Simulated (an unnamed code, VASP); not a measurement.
**Two plane-wave programs on MgSnO2**

```
CELL_PARAMETERS angstrom
3.70000 0.00000 0.00000
0.00000 3.70000 0.00000
0.00000 0.00000 8.30000
ATOMIC_POSITIONS crystal
Mg 0.00000 0.50000 0.60600
Mg 0.50000 0.00000 0.39400
Sn 0.00000 0.50000 0.14800
Sn 0.50000 0.00000 0.85200
O 0.50000 0.50000 0.50000
O 0.00000 0.00000 0.50000
O 0.50000 0.50000 0.00000
O 0.00000 0.00000 0.00000
```

Alike in both runs: task relaxation of cell and atoms; functional PBE; k mesh 3 × 3 × 2; occupations gaussian, width 0.15 eV; no spin polarisation.

```csv
,VASP,unnamed code
version,VASP 6.6.1,unnamed code
potentials or method,"VASP PAW PBE potentials, release 64 (Mg, Sn_d, O)","scalar-relativistic, plane waves, PAW"
plane-wave cutoff (eV),600,420
valence electrons in the cell,56,72
```

The unnamed code gave:

```
gap on the k mesh at the Fermi level, each at its own relaxed structure (eV)  : 1.86
relaxed volume (Å³/atom)                                                      : 18.08
relaxed length of the cell vector where the two differ most in proportion (Å) : 9.213
```

Task: Which values does VASP return?

Result: gap on the k mesh at the Fermi level, each at its own relaxed structure (eV): 1.83; relaxed volume (Å³/atom): 18.22; relaxed length of the cell vector where the two differ most in proportion (Å): 9.320.

VASP's potentials hold 56 valence electrons a cell and the unnamed code's 72, so a difference there can come from the potentials and not from the codes.

The k mesh is coarse, so the values compare programs but aren't converged. Noted on VASP's run: the volume moved by over 15 %.

Run times:

|  | VASP | unnamed code |
| --- | --- | --- |
| wall time | not given | 52 s |
| run on | 1 core | 1 thread |
| processor | Intel Xeon 8259CL | Intel Xeon at 2.7 GHz |
| launch command | `mpirun -np 1 vasp_std > vasp.out` | `dft run input.yaml --threads 1 --pin off --max-ram 2560MiB --backend cpu --events-out ev --progress --plain --runs-dir out` |

Each run was timed once on a host shared with other jobs, which can slow it. The unnamed code's time covers its whole relaxation, of 12 steps. The unnamed code was a development build.
